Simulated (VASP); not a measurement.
# TePbS4 (C2/m) in VASP: single point with PBE

Aim: the single point of TePbS4 with PBE.

Program: VASP 6.6.1. These are calculated values, not measurements. Logs are shortened: lines on timing, memory, paths and dates and some standing lists are left out, and cuts for length are marked.

## Step 1: The cell of the first run

It takes space group C2/m (No. 12, monoclinic). Conventional cell: a = 6.573 Å, b = 6.299 Å, c = 8.521 Å, α = 90.00°, β = 108.94°, γ = 90.00°. Within 3.5 Å of Te (site symmetry 2/m) lie 2 S at 2.63 Å and 4 Pb at 3.15 to 3.29 Å. Within 3.8 Å of Pb (site symmetry 2/m) lie 2 S at 2.89 Å and 4 Te at 3.15 to 3.29 Å. Within 3.5 Å of S (site symmetry m) lie 1 Te at 2.63 Å and 2 S at 2.85 Å and 1 Pb at 2.89 Å. Within 2.6 Å of S (site symmetry 2) lie 1 S at 1.92 Å.

The cell was generated, and may not be a known phase.

## Step 2: Single point, PBE

INCAR reads:

```
SYSTEM = TePbS4
PREC     = Accurate       ! precision mode
ENCUT    = 500            ! plane-wave cutoff, eV
EDIFF    = 1E-6           ! SCF threshold, eV
ISMEAR   = 0              ! smearing method
SIGMA    = 0.15           ! smearing width, eV
LREAL    = .FALSE.        ! projectors in reciprocal space
LASPH    = .TRUE.         ! aspherical terms in the spheres
NELM     = 120            ! most SCF steps
ALGO     = Normal         ! electronic algorithm
ISIF     = 2              ! what is computed and relaxed
LWAVE    = .FALSE.        ! write WAVECAR
LCHARG   = .FALSE.        ! write CHGCAR
GGA      = PE             ! functional
NBANDS   = 31             ! bands
GGA_COMPAT= .FALSE.
```

KPOINTS reads:

```
regular mesh
0
G
  3 3 2
  0 0 0
```

POSCAR reads:

```
TePbS4
1.0
    3.2783151340     -3.1497265493     -0.2308720361
    3.2783151340      3.1497265493     -0.2308720361
   -2.1932687280      0.0000000000      8.2343657583
Te Pb S
1 1 4
Direct
    0.0000000000      0.0000000000      0.5000000000
    0.5000000000      0.5000000000      0.5000000000
    0.1018898114      0.1018898114      0.2259202942
    0.8981101886      0.8981101886      0.7740797058
    0.3472153004      0.6527846996      0.0000000000
    0.6527846996      0.3472153004      0.0000000000
```

Potentials or basis: VASP PAW PBE potentials, release 64 (Te, Pb_d, S).

The run is started by

```sh
> cat potpaw_PBE.64/Te/POTCAR potpaw_PBE.64/Pb_d/POTCAR potpaw_PBE.64/S/POTCAR > POTCAR
> mpirun -np 1 vasp_std > vasp.out
```

OUTCAR:

```text
SYSTEM = TePbS4
   PREC = Accurate
   ENCUT = 500
   EDIFF = 1E-6
   ISMEAR = 0
   LREAL = .FALSE.
   LASPH = .TRUE.
   NELM = 120
   ISIF = 2
   GGA = PE

 ion  position               nearest neighbor table
   1  0.000  0.000  0.500-   3 2.63   4 2.63   2 3.15   2 3.15   2 3.29   2 3.29
   2  0.500  0.500  0.500-   3 2.89   4 2.89   1 3.15   1 3.15   1 3.29   1 3.29
   3  0.102  0.102  0.226-   1 2.63   2 2.89
   4  0.898  0.898  0.774-   1 2.63   2 2.89
   5  0.347  0.653  0.000-   6 1.92
   6  0.653  0.347  0.000-   5 1.92

  LATTYP: Found a base centered monoclinic cell.
 ALAT       =     6.5728690889
 B/A-ratio  =     0.9584023375
 C/A-ratio  =     1.2964590621
 COS(beta)  =    -0.3246293112

  Lattice vectors:

 A1 = (   3.2783151340,  -3.1497265493,  -0.2308720361)
 A2 = (   3.2783151340,   3.1497265493,  -0.2308720361)
 A3 = (  -2.1932687280,   0.0000000000,   8.2343657583)

Analysis of symmetry for initial positions (statically):
=====================================================================
 Subroutine PRICEL returns:
 Original cell was already a primitive cell.

 Routine SETGRP: Setting up the symmetry group for a
 base centered monoclinic supercell.

 Subroutine GETGRP returns: Found  4 space group operations
 (whereof  4 operations were pure point group operations)
 out of a pool of  4 trial point group operations.

The static configuration has the point symmetry C_2h.

Analysis of symmetry for dynamics (positions and initial velocities):
=====================================================================
 Subroutine PRICEL returns:
 Original cell was already a primitive cell.

 Routine SETGRP: Setting up the symmetry group for a
 base centered monoclinic supercell.

 Subroutine GETGRP returns: Found  4 space group operations
 (whereof  4 operations were pure point group operations)
 out of a pool of  4 trial point group operations.

The dynamic configuration has the point symmetry C_2h.

 Subroutine INISYM returns: Found  4 space group operations
 (whereof  4 operations are pure point group operations),
 and found     1 'primitive' translations

----------------------------------------------------------------------------------------

                                     Primitive cell

  volume of cell :     166.8629

  direct lattice vectors                    reciprocal lattice vectors
     3.278315134 -3.149726549 -0.230872036     0.155432952 -0.158743939  0.041400424
     3.278315134  3.149726549 -0.230872036     0.155432952  0.158743939  0.041400424
    -2.193268728  0.000000000  8.234365758     0.008715941  0.000000000  0.123763800

  length of vectors
     4.552079673  4.552079673  8.521455695     0.225993442  0.225993442  0.124070327

  position of ions in fractional coordinates (direct lattice)
     0.000000000  0.000000000  0.500000000
     0.500000000  0.500000000  0.500000000
     0.101889811  0.101889811  0.225920294
     0.898110189  0.898110189  0.774079706
     0.347215300  0.652784700  0.000000000
     0.652784700  0.347215300  0.000000000

  ion indices of the primitive-cell ions
   primitive index   ion index
                 1           1
                 2           2
                 3           3
                 4           4
                 5           5
                 6           6

----------------------------------------------------------------------------------------

 KPOINTS: regular mesh

Automatic generation of k-mesh.
 Grid dimensions read from file:
 generate k-points for:    3    3    2

 Generating k-lattice:

  Cartesian coordinates                     Fractional coordinates (reciprocal lattice)
     0.051810984 -0.052914646  0.013800141     0.333333333 -0.000000000  0.000000000
     0.051810984  0.052914646  0.013800141    -0.000000000  0.333333333  0.000000000
     0.004357970  0.000000000  0.061881900     0.000000000  0.000000000  0.500000000

  Length of vectors
     0.075331147  0.075331147  0.062035163

  Shift w.r.t. Gamma in fractional coordinates (k-lattice)
     0.000000000  0.000000000  0.000000000

 Subroutine IBZKPT returns following result:
 ===========================================

 Found      8 irreducible k-points:

 Following reciprocal coordinates:
            Coordinates               Weight
  0.000000  0.000000  0.000000      1.000000
  0.333333 -0.000000  0.000000      4.000000
  0.333333  0.333333  0.000000      2.000000
 -0.333333  0.333333  0.000000      2.000000
  0.000000  0.000000  0.500000      1.000000
  0.333333  0.000000  0.500000      4.000000
  0.333333  0.333333  0.500000      2.000000
 -0.333333  0.333333  0.500000      2.000000
   k-points           NKPTS =      8   k-points in BZ     NKDIM =      8   number of bands    NBANDS=     31
   number of dos      NEDOS =    301   number of ions     NIONS =      6
   total plane-waves  NPLWV =  82944
   dimension x,y,z NGX =    36 NGY =   36 NGZ =   64
   dimension x,y,z NGXF=    72 NGYF=   72 NGZF=  128
   ions per type =               1   1   4
   NGX,Y,Z   is equivalent  to a cutoff of  13.15, 13.15, 12.49 a.u.
   NGXF,Y,Z  is equivalent  to a cutoff of  26.30, 26.30, 24.97 a.u.
 SYSTEM =  TePbS4
   PREC   = accura    normal or accurate (medium, high low for compatibility)
   ISTART =      0    job   : 0-new  1-cont  2-samecut
   ICHARG =      2    charge: 1-file 2-atom 10-const
   ISPIN  =      1    spin polarized calculation?
   LNONCOLLINEAR =      F non collinear calculations
   LSORBIT =      F    spin-orbit coupling
   LASPH  =      T    aspherical Exc in radial PAW
   ENCUT  =  500.0 eV  36.75 Ry    6.06 a.u.   8.30  8.30 15.54*2*pi/ulx,y,z
   NELM   =    120;   NELMIN=  2; NELMDL= -5     # of ELM steps
   EDIFF  = 0.1E-05   stopping-criterion for ELM
   LREAL  =      F    real-space projection
   EDIFFG = 0.1E-04   stopping-criterion for IOM
   NSW    =      0    number of steps for IOM
   IBRION =     -1    ionic relax: 0-MD 1-quasi-New 2-CG
   NFREE  =      0    steps in history (QN), initial steepest desc. (CG)
   ISIF   =      2    stress and relaxation
   ISYM   =      2    0-nonsym 1-usesym 2-fastsym
   POTIM  = 0.5000    time-step for ionic-motion
   TEBEG  =    0.0;   TEEND  =   0.0 temperature during run
   PSTRESS=    0.0 pullay stress
   NELECT =      44.0000    total number of electrons
   NUPDOWN=      -1.0000    fix difference up-down
   EMIN   =  10.00;   EMAX   =-10.00  energy-range for DOS
   EFERMI =   0.00;   METHOD = LEGACY
   ISMEAR =     0;   SIGMA  =   0.15  broadening in eV -4-tet -1-fermi 0-gaus
   EFERMI_NEDOS =   21; number of points for ismear=-14 and -15
   IALGO  =     38    algorithm
   IMIX   =      4    mixing-type and parameters
     AMIX     =   0.40;   BMIX     =  1.00
     AMIX_MAG =   1.60;   BMIX_MAG =  1.00
  volume/ion in A,a.u.               =      27.81       187.67
  Fermi-wavevector in a.u.,A,eV,Ry     =   1.049798  1.983831 14.994653  1.102076
  Thomas-Fermi vector in A             =   2.184775
   LORBIT       =      0    0 simple, 1 ext, 2 COOP (PROOUT), +10 PAW based schemes
   GGA     = PE    functional components
   LHFCALC =     F    Hartree Fock is set to
   AEXX    =    0.0000 exact exchange contribution
   IVDW    =     0    specifies the selected vdW correction
   LEPSILON=     F    determine dielectric tensor
   LRPA    =     F    only Hartree local field effects (RPA)
 non-spin polarized calculation
 Gauss-broadening in eV      SIGMA  =   0.15
  energy-cutoff  :      500.00
  volume of cell :      166.86
 maximum number of plane-waves:      4253
 NGX is ok and might be reduce to    36

 number of electron      43.9999998 magnetization

 Free energy of the ion-electron system (eV)
  ---------------------------------------------------
  ext. energy  EPLUGINS =         0.00000000
  ---------------------------------------------------
  free energy    TOTEN  =       -21.44229533 eV

  energy without entropy =      -21.36982734  energy(sigma->0) =      -21.40606133

 E-fermi :   3.6565     XC(G=0):  -8.8829

 val. band max:        3.6491832898   @ k =   0.3333  -0.0000   0.0000
 cond. band min:       3.7322163002   @ k =   0.3333  -0.0000   0.0000
 fundamental gap:      0.0830330104
 Fermi energy:         3.6564814612

 k-point     1 :       0.0000    0.0000    0.0000
  band No.  band energies     occupation
      1     -13.0141      2.00000
      2     -13.0036      2.00000
      3     -12.9541      2.00000
      4     -12.9228      2.00000
      5     -12.8907      2.00000
      6     -12.0134      2.00000
[... 23 lines left out ...]
     30       8.5397      0.00000
     31       8.9676      0.00000

 k-point     2 :       0.3333   -0.0000    0.0000
  band No.  band energies     occupation
      1     -13.0216      2.00000
      2     -12.9975      2.00000
      3     -12.9503      2.00000
      4     -12.9229      2.00000
      5     -12.8883      2.00000
      6     -11.8928      2.00000
[... 23 lines left out ...]
     30       9.5302      0.00000
     31      10.3356      0.00000

 k-point     3 :       0.3333    0.3333    0.0000
  band No.  band energies     occupation
      1     -13.0467      2.00000
      2     -12.9881      2.00000
      3     -12.9557      2.00000
      4     -12.9191      2.00000
      5     -12.8856      2.00000
      6     -11.8342      2.00000
[... 23 lines left out ...]
     30       9.9204      0.00000
     31      10.7235      0.00000

 k-point     4 :      -0.3333    0.3333    0.0000
  band No.  band energies     occupation
      1     -13.0429      2.00000
      2     -12.9887      2.00000
      3     -12.9579      2.00000
      4     -12.9176      2.00000
      5     -12.8861      2.00000
      6     -11.8034      2.00000
[... 23 lines left out ...]
     30       9.8523      0.00000
     31      11.0128      0.00000

 k-point     5 :       0.0000    0.0000    0.5000
  band No.  band energies     occupation
      1     -13.0141      2.00000
      2     -13.0036      2.00000
      3     -12.9541      2.00000
      4     -12.9221      2.00000
      5     -12.8907      2.00000
      6     -12.0099      2.00000
[... 23 lines left out ...]
     30       9.0707      0.00000
     31       9.7543      0.00000

 k-point     6 :       0.3333    0.0000    0.5000
  band No.  band energies     occupation
      1     -13.0216      2.00000
      2     -12.9975      2.00000
      3     -12.9503      2.00000
      4     -12.9230      2.00000
      5     -12.8883      2.00000
      6     -11.8917      2.00000
[... 23 lines left out ...]
     30       9.6857      0.00000
     31      10.5872      0.00000

 k-point     7 :       0.3333    0.3333    0.5000
  band No.  band energies     occupation
      1     -13.0467      2.00000
      2     -12.9881      2.00000
      3     -12.9555      2.00000
      4     -12.9193      2.00000
      5     -12.8856      2.00000
      6     -11.8341      2.00000
[... 23 lines left out ...]
     30      10.1923      0.00000
     31      11.0120      0.00000

 k-point     8 :      -0.3333    0.3333    0.5000
  band No.  band energies     occupation
      1     -13.0428      2.00000
      2     -12.9888      2.00000
      3     -12.9575      2.00000
      4     -12.9174      2.00000
      5     -12.8861      2.00000
      6     -11.8038      2.00000
[... 23 lines left out ...]
     30      10.6347      0.00000
     31      10.6381      0.00000

------------------------ aborting loop because EDIFF is reached ----------------------------------------

  FORCE on cell =-STRESS in cart. coord.  units (eV):
  Direction    XX          YY          ZZ          XY          YZ          ZX
  --------------------------------------------------------------------------------------
  -------------------------------------------------------------------------------------
  Total       -0.1853665     -0.2257721      0.0510313      0.0000000      0.0000000      0.0189974
  in kB       -1.7798441     -2.1678086      0.4899896      0.0000000      0.0000000      0.1824084
  external PRESSURE =      -1.1525543 kB  Pullay stress =       0.0000000 kB

 VOLUME and BASIS-vectors are now :
 -----------------------------------------------------------------------------
  energy-cutoff  :      500.00
  volume of cell :      166.86
      direct lattice vectors                 reciprocal lattice vectors
     3.278315134 -3.149726549 -0.230872036     0.155432952 -0.158743939  0.041400424
     3.278315134  3.149726549 -0.230872036     0.155432952  0.158743939  0.041400424
    -2.193268728  0.000000000  8.234365758     0.008715941  0.000000000  0.123763800

 POSITION                                       TOTAL-FORCE (eV/Angst)
 -----------------------------------------------------------------------------------
     -1.09663      0.00000      4.11718         0.000000      0.000000      0.000000
      2.18168      0.00000      3.88631         0.000000      0.000000      0.000000
      0.17255      0.00000      1.81326        -0.011429      0.000000      0.012812
      4.19081      0.00000      5.95936         0.011429      0.000000     -0.012812
      3.27832      0.96246     -0.23087        -0.000000     -0.256409      0.000000
      3.27832     -0.96246     -0.23087        -0.000000      0.256409      0.000000
 -----------------------------------------------------------------------------------
    total drift:                                0.000000      0.000000      0.000000

  FREE ENERGIE OF THE ION-ELECTRON SYSTEM (eV)
  ---------------------------------------------------
  free  energy   TOTEN  =       -21.4422953273 eV

  energy  without entropy=      -21.3698273385  energy(sigma->0) =      -21.40606133
```

Run time: 56 s. Hardware: 1 thread of Intel Xeon (Emerald Rapids), shared host; peak memory 0.28 GiB.

What came out:

```yaml
Free_energy: -21.4423 eV
Pressure: -0.1 GPa
Largest_force: 0.256 eV/Å
Band_gap_on_the_k_mesh: zero (bands 22 and 23 overlap by 0.51 eV)
```

Forces on the atoms (eV/Å):
```
Te   0.000  0.000  0.000
Pb   0.000  0.000  0.000
S   -0.011  0.000  0.013
S    0.011  0.000 -0.013
S    0.000 -0.256  0.000
S    0.000  0.256  0.000
```

Levels at points of the mesh, in eV from the Fermi level:
| k point | band 20 | band 21 | band 22 | band 23 | band 24 | band 25 |
| --- | --- | --- | --- | --- | --- | --- |
| (0.00, 0.00, 0.00) | -1.35 | -0.92 | -0.35 | -0.28 | 1.31 | 3.55 |
| (0.00, 0.00, 0.50) | -1.31 | -1.14 | -0.53 | -0.17 | 1.41 | 3.12 |

Caveat: the k points lie up to 0.47 Å⁻¹ apart, too coarse for converged energies and pressures of a metal; semilocal functionals underestimate gaps, and a narrow one can read as zero; spin-orbit coupling is left out, which moves the levels of the heavy elements.

The gap in the log of VASP goes by the Fermi energy; the results here count the filled bands.